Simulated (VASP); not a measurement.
Runs of VASP 6.6.1 on Be. The structure is that of space group P6_3/mmc (No. 194), or close to it. The cells are those of the table. 

```csv
task,cell,smearing,gap on the mesh (eV),pressure (GPa)
single point,"a = 2.215, b = 2.215, c = 3.498 Å, angles 90.0, 90.0, 120.0°, 2 atoms",fermi-dirac 0.15 eV,none,0.2
single point,"a = 2.214, b = 2.214, c = 3.500 Å, angles 90.0, 90.0, 120.0°, 2 atoms",gaussian 0.1 eV,none,0.2
relaxation of shape and atoms at fixed volume,"relaxed from a = 2.192, b = 2.192, c = 3.464 Å, angles 90.0, 90.0, 120.0°, 2 atoms",gaussian 0.1 eV,none,4.5
single point,"a = 2.167, b = 2.167, c = 3.433 Å, angles 90.0, 90.0, 120.0°, 2 atoms",gaussian 0.1 eV,none,(a)
single point,"a = 2.237, b = 2.237, c = 3.532 Å, angles 90.0, 90.0, 120.0°, 2 atoms",gaussian 0.1 eV,none,-3.6
```

Alike in all rows: level PBE+D3(BJ); potentials or basis VASP PAW PBE potentials, release 64 (Be); no spin polarisation; k mesh 21 × 21 × 12; cutoff (eV) 600.

**Question.** Estimate the missing entries.

**Answer.** (a) 9.4.

Caveats: the cell stands under pressure (at least some runs); the cell stands under tension (at least some runs).

A gap of «none» marks levels without a gap at the run's occupations.

Wall times with 2 atoms in the input: PBE+D3(BJ) single point (4 runs), 17 to 46 s each; PBE+D3(BJ) cell relaxation, 32 s. They ran on one MPI rank of Intel Xeon (Emerald Rapids) or Intel Xeon 8481C. Launch command: `mpirun -np 1 vasp_std > vasp.out`. This isn't a like-for-like benchmark. The hosts were shared with other jobs.
